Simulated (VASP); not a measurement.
# Co in VASP: single point with PBEsol

Aim: the single point of Co with PBEsol.

All numbers are computed with VASP 6.6.1; they aren't measurements. Logs are shortened: lines on timing, memory, paths and dates and some standing lists are left out, and cuts for length are marked.

## (1) The cell of the first run

The typed cell holds 2 atoms: a = 2.456 Å, b = 2.456 Å, c = 3.971 Å, α = 90.00°, β = 90.00°, γ = 120.00°.

## (2) Single point, PBEsol, collinear spin, ferromagnetic start

File INCAR:

```
SYSTEM = Co
PREC = Accurate ; ENCUT = 520
EDIFF = 1E-6 ; ISMEAR = 0
SIGMA = 0.15 ; LREAL = .FALSE.
LASPH = .TRUE. ; NELM = 150
ALGO = Normal ; ISIF = 2
LWAVE = .FALSE. ; LCHARG = .FALSE.
ISPIN = 2 ; MAGMOM = 1.8 1.8
LORBIT = 11 ; LMAXMIX = 4
GGA = PS ; NBANDS = 20
KPAR = 4
```

File KPOINTS:

```
regular mesh
0
G
  18 18 8
  0 0 0
```

File POSCAR:

```
Co
1.0
    2.4562673642      0.0000012636      0.0000387205
   -1.2281325877      2.1271960642      0.0001051291
    0.0000625707      0.0002322907      3.9706442132
Co
2
Direct
    0.6666057812      0.3332400820      0.2499908456
    0.3333942188      0.6667599180      0.7500091544
```

Potentials or basis: VASP PAW PBE potentials, release 64 (Co).

Launch:

```console
$ cat potpaw_PBE.64/Co/POTCAR > POTCAR
$ mpirun -np 4 vasp_std > vasp.out
```

OUTCAR:

```text
SYSTEM = Co
   PREC = Accurate
   ENCUT = 520
   EDIFF = 1E-6
   ISMEAR = 0
   LREAL = .FALSE.
   LASPH = .TRUE.
   NELM = 150
   ISIF = 2
   ISPIN = 2
   LORBIT = 11
   GGA = PS

 ion  position               nearest neighbor table
   1  0.667  0.333  0.250-   2 2.44   2 2.44   2 2.44   2 2.44   2 2.44   2 2.44
   2  0.333  0.667  0.750-   1 2.44   1 2.44   1 2.44   1 2.44   1 2.44   1 2.44

  LATTYP: Found a triclinic cell.
 ALAT       =     2.4562743172
 B/A-ratio  =     0.9999971694
 C/A-ratio  =     1.6165312615
 COS(alpha) =     0.0000315223
 COS(beta)  =     0.0001171076
 COS(gamma) =     0.4999994766

  Lattice vectors:

 A1 = (  -1.2281347765,  -2.1271973278,  -0.0001438496)
 A2 = (  -2.4562673642,  -0.0000012636,  -0.0000387205)
 A3 = (  -0.0000625707,  -0.0002322907,  -3.9706442132)

Analysis of symmetry for initial positions (statically):
=====================================================================
 Subroutine PRICEL returns:
 Original cell was already a primitive cell.

 Routine SETGRP: Setting up the symmetry group for a
 triclinic supercell.

 Subroutine GETGRP returns: Found  2 space group operations
 (whereof  2 operations were pure point group operations)
 out of a pool of  2 trial point group operations.

The static configuration has the point symmetry S_2 .

Analysis of symmetry for dynamics (positions and initial velocities):
=====================================================================
 Subroutine PRICEL returns:
 Original cell was already a primitive cell.

 Routine SETGRP: Setting up the symmetry group for a
 triclinic supercell.

 Subroutine GETGRP returns: Found  2 space group operations
 (whereof  2 operations were pure point group operations)
 out of a pool of  2 trial point group operations.

The dynamic configuration has the point symmetry S_2 .

Analysis of structural, dynamic, and magnetic symmetry:
=====================================================================
 Subroutine PRICEL returns:
 Original cell was already a primitive cell.

 Routine SETGRP: Setting up the symmetry group for a
 triclinic supercell.

 Subroutine GETGRP returns: Found  2 space group operations
 (whereof  2 operations were pure point group operations)
 out of a pool of  2 trial point group operations.

The overall configuration has the point symmetry S_2 .

 Subroutine INISYM returns: Found  2 space group operations
 (whereof  2 operations are pure point group operations),
 and found     1 'primitive' translations

----------------------------------------------------------------------------------------

                                     Primitive cell

  volume of cell :      20.7465

  direct lattice vectors                    reciprocal lattice vectors
     2.456267364  0.000001264  0.000038721     0.407121683  0.235050928 -0.000020167
    -1.228132588  2.127196064  0.000105129    -0.000000241  0.470102274 -0.000027502
     0.000062571  0.000232291  3.970644213    -0.000003970 -0.000014739  0.251848302

  length of vectors
     2.456267365  2.456272127  3.970644220     0.470103184  0.470102275  0.251848303

  position of ions in fractional coordinates (direct lattice)
     0.666605781  0.333240082  0.249990846
     0.333394219  0.666759918  0.750009154

  ion indices of the primitive-cell ions
   primitive index   ion index
                 1           1
                 2           2

----------------------------------------------------------------------------------------

 KPOINTS: regular mesh

Automatic generation of k-mesh.
 Grid dimensions read from file:
 generate k-points for:   18   18    8

 Generating k-lattice:

  Cartesian coordinates                     Fractional coordinates (reciprocal lattice)
     0.022617871  0.013058385 -0.000001120     0.055555556  0.000000000 -0.000000000
    -0.000000013  0.026116793 -0.000001528    -0.000000000  0.055555556  0.000000000
    -0.000000496 -0.000001842  0.031481038     0.000000000  0.000000000  0.125000000

  Length of vectors
     0.026116844  0.026116793  0.031481038

  Shift w.r.t. Gamma in fractional coordinates (k-lattice)
     0.000000000  0.000000000  0.000000000

 -----------------------------------------------------------------------------
|                                                                             |
|           W    W    AA    RRRRR   N    N  II  N    N   GGGG   !!!           |
|           W    W   A  A   R    R  NN   N  II  NN   N  G    G  !!!           |
|           W    W  A    A  R    R  N N  N  II  N N  N  G       !!!           |
|           W WW W  AAAAAA  RRRRR   N  N N  II  N  N N  G  GGG   !            |
|           WW  WW  A    A  R   R   N   NN  II  N   NN  G    G                |
|           W    W  A    A  R    R  N    N  II  N    N   GGGG   !!!           |
|                                                                             |
|     Your reciprocal lattice and k-lattice belong to different lattice       |
|     classes:                                                                |
|                                                                             |
|        The reciprocal lattice is base-centered monoclinic,                  |
|        whereas your k-lattice is triclinic.                                 |
|                                                                             |
|     Results are often still useful ...                                      |
|                                                                             |
 -----------------------------------------------------------------------------

 Subroutine IBZKPT returns following result:
 ===========================================

 Found   1300 irreducible k-points:

 Following reciprocal coordinates:
            Coordinates               Weight
  0.000000  0.000000  0.000000      1.000000
  0.055556 -0.000000  0.000000      2.000000
  0.000000 -0.055556  0.000000      2.000000
  0.111111 -0.000000  0.000000      2.000000
  0.000000 -0.111111  0.000000      2.000000
  0.166667 -0.000000  0.000000      2.000000
[... 16 lines left out ...]
  0.166667  0.055556 -0.000000      2.000000
 -0.055556 -0.166667  0.000000      2.000000
 [... further k-points ...]
   k-points           NKPTS =   1300   k-points in BZ     NKDIM =   1300   number of bands    NBANDS=     20
   number of dos      NEDOS =    301   number of ions     NIONS =      2
   total plane-waves  NPLWV =   9720
   dimension x,y,z NGX =    18 NGY =   18 NGZ =   30
   dimension x,y,z NGXF=    36 NGYF=   36 NGZF=   60
   ions per type =               2
   NGX,Y,Z   is equivalent  to a cutoff of  12.18, 12.18, 12.56 a.u.
   NGXF,Y,Z  is equivalent  to a cutoff of  24.37, 24.37, 25.12 a.u.
 SYSTEM =  Co
   PREC   = accura    normal or accurate (medium, high low for compatibility)
   ISTART =      0    job   : 0-new  1-cont  2-samecut
   ICHARG =      2    charge: 1-file 2-atom 10-const
   ISPIN  =      2    spin polarized calculation?
   LNONCOLLINEAR =      F non collinear calculations
   LSORBIT =      F    spin-orbit coupling
   LASPH  =      T    aspherical Exc in radial PAW
   ENCUT  =  520.0 eV  38.22 Ry    6.18 a.u.   4.57  4.57  7.38*2*pi/ulx,y,z
   NELM   =    150;   NELMIN=  2; NELMDL= -5     # of ELM steps
   EDIFF  = 0.1E-05   stopping-criterion for ELM
   LREAL  =      F    real-space projection
   EDIFFG = 0.1E-04   stopping-criterion for IOM
   NSW    =      0    number of steps for IOM
   IBRION =     -1    ionic relax: 0-MD 1-quasi-New 2-CG
   NFREE  =      0    steps in history (QN), initial steepest desc. (CG)
   ISIF   =      2    stress and relaxation
   ISYM   =      2    0-nonsym 1-usesym 2-fastsym
   POTIM  = 0.5000    time-step for ionic-motion
   TEBEG  =    0.0;   TEEND  =   0.0 temperature during run
   PSTRESS=    0.0 pullay stress
   NELECT =      18.0000    total number of electrons
   NUPDOWN=      -1.0000    fix difference up-down
   EMIN   =  10.00;   EMAX   =-10.00  energy-range for DOS
   EFERMI =   0.00;   METHOD = LEGACY
   ISMEAR =     0;   SIGMA  =   0.15  broadening in eV -4-tet -1-fermi 0-gaus
   EFERMI_NEDOS =   21; number of points for ismear=-14 and -15
   IALGO  =     38    algorithm
   IMIX   =      4    mixing-type and parameters
     AMIX     =   0.40;   BMIX     =  1.00
     AMIX_MAG =   1.60;   BMIX_MAG =  1.00
  volume/ion in A,a.u.               =      10.37        70.00
  Fermi-wavevector in a.u.,A,eV,Ry     =   1.561412  2.950641 33.171115  2.438008
  Thomas-Fermi vector in A             =   2.664481
   LORBIT       =     11    0 simple, 1 ext, 2 COOP (PROOUT), +10 PAW based schemes
   GGA     = PS    functional components
   LHFCALC =     F    Hartree Fock is set to
   AEXX    =    0.0000 exact exchange contribution
   IVDW    =     0    specifies the selected vdW correction
   LEPSILON=     F    determine dielectric tensor
   LRPA    =     F    only Hartree local field effects (RPA)
 spin polarized calculation
 Gauss-broadening in eV      SIGMA  =   0.15
  energy-cutoff  :      520.00
  volume of cell :       20.75
 maximum number of plane-waves:       576
   NGX =  9   NGY =  9   NGZ = 15

 number of electron      17.9999973 magnetization       3.1371602

 Free energy of the ion-electron system (eV)
  ---------------------------------------------------
  ext. energy  EPLUGINS =         0.00000000
  ---------------------------------------------------
  free energy    TOTEN  =       -15.48355609 eV

  energy without entropy =      -15.46566093  energy(sigma->0) =      -15.47460851

 E-fermi :  10.7163     XC(G=0): -13.8463

 val. band max:       10.7138871328   @ k =   0.1667   0.1667   0.5000
 cond. band min:      10.7196012488   @ k =  -0.0556  -0.4444  -0.2500
 fundamental gap:      0.0057141160
 Fermi energy:        10.7162736487

 spin component 1

 k-point     1 :       0.0000    0.0000    0.0000
  band No.  band energies     occupation
      1       1.4799      1.00000
      2       5.3623      1.00000
      3       8.0700      1.00000
      4       8.0926      1.00000
      5       8.0929      1.00000
      6       8.4321      1.00000
[... 12 lines left out ...]
     19      37.3335      0.00000
     20      37.3346      0.00000

 k-point     2 :       0.0556   -0.0000    0.0000
  band No.  band energies     occupation
      1       1.5923      1.00000
      2       5.4319      1.00000
      3       7.9261      1.00000
      4       8.1472      1.00000
      5       8.2208      1.00000
      6       8.4048      1.00000
[... 498 lines left out ...]
 k-point    24 :      -0.0556   -0.1667    0.0000
  band No.  band energies     occupation
      1       2.8688      1.00000
      2       6.0684      1.00000
      3       7.4042      1.00000
      4       7.5344      1.00000
      5       8.1503      1.00000
      6       8.3742      1.00000
[... 12 lines left out ...]
     19      37.2124      0.00000
     20      38.9554      0.00000

 [... further k-points ...]

 spin component 2

 k-point     1 :       0.0000    0.0000    0.0000
  band No.  band energies     occupation
      1       1.5461      1.00000
      2       6.2948      1.00000
      3       9.6455      1.00000
      4       9.6683      1.00000
      5       9.6687      1.00000
      6      10.0608      1.00000
[... 12 lines left out ...]
     19      37.6808      0.00000
     20      37.6819      0.00000

 k-point     2 :       0.0556   -0.0000    0.0000
  band No.  band energies     occupation
      1       1.6590      1.00000
      2       6.3727      1.00000
      3       9.4757      1.00000
      4       9.7278      1.00000
      5       9.8144      1.00000
      6      10.0260      1.00000
[... 38 lines left out ...]
 k-point     4 :       0.1111   -0.0000    0.0000
  band No.  band energies     occupation
      1       1.9929      1.00000
      2       6.5927      1.00000
      3       9.2514      1.00000
      4       9.5234      1.00000
      5       9.8888      1.00000
      6       9.9022      1.00000
[... 9 lines left out ...]
     16      33.4477      0.00000
     17      36.4100      0.00000

------------------------ aborting loop because EDIFF is reached ----------------------------------------

  FORCE on cell =-STRESS in cart. coord.  units (eV):
  Direction    XX          YY          ZZ          XY          YZ          ZX
  --------------------------------------------------------------------------------------
  -------------------------------------------------------------------------------------
  Total       -0.1136663     -0.1116593     -0.1374873     -0.0002111     -0.0016357     -0.0004404
  in kB       -8.7780464     -8.6230535    -10.6176621     -0.0163063     -0.1263189     -0.0340139
  external PRESSURE =      -9.3395873 kB  Pullay stress =       0.0000000 kB

 VOLUME and BASIS-vectors are now :
 -----------------------------------------------------------------------------
  energy-cutoff  :      520.00
  volume of cell :       20.75
      direct lattice vectors                 reciprocal lattice vectors
     2.456267364  0.000001264  0.000038721     0.407121683  0.235050928 -0.000020167
    -1.228132588  2.127196064  0.000105129    -0.000000241  0.470102274 -0.000027502
     0.000062571  0.000232291  3.970644213    -0.000003970 -0.000014739  0.251848302

 POSITION                                       TOTAL-FORCE (eV/Angst)
 -----------------------------------------------------------------------------------
      1.22811      0.70893      0.99269         0.000197      0.001098      0.000544
      0.00008      1.41850      2.97810        -0.000197     -0.001098     -0.000544
 -----------------------------------------------------------------------------------
    total drift:                                0.000000     -0.000000      0.000000

  FREE ENERGIE OF THE ION-ELECTRON SYSTEM (eV)
  ---------------------------------------------------
  free  energy   TOTEN  =       -15.4835560861 eV

  energy  without entropy=      -15.4656609333  energy(sigma->0) =      -15.47460851

 total charge

# of ion       s       p       d       tot
------------------------------------------
    1        0.508   0.564   7.291   8.363
    2        0.508   0.564   7.291   8.363
--------------------------------------------------
tot          1.016   1.129  14.581  16.726

 magnetization (x)

# of ion       s       p       d       tot
------------------------------------------
    1       -0.015  -0.052   1.643   1.576
    2       -0.015  -0.052   1.643   1.576
--------------------------------------------------
tot         -0.030  -0.103   3.286   3.152
```

Run time: 1.7 min. Hardware: 4 MPI ranks of Intel Xeon 6975P-C (Granite Rapids), shared host; peak memory 0.73 GiB.

Results:

```
Free energy                                           : -15.4836 eV
Pressure                                              : -0.9 GPa
Net moment                                            : 3.14 μB per cell
Site moments                                          : Co +1.58 μB
Valence electrons inside the program's atomic spheres : Co 8.36
```

Stress tensor (GPa, compression positive):
```
-0.88  0.00  0.00
 0.00 -0.86 -0.01
 0.00 -0.01 -1.06
```

Caveat: the PAW data sets were made with another functional, which shifts forces and pressure a little.
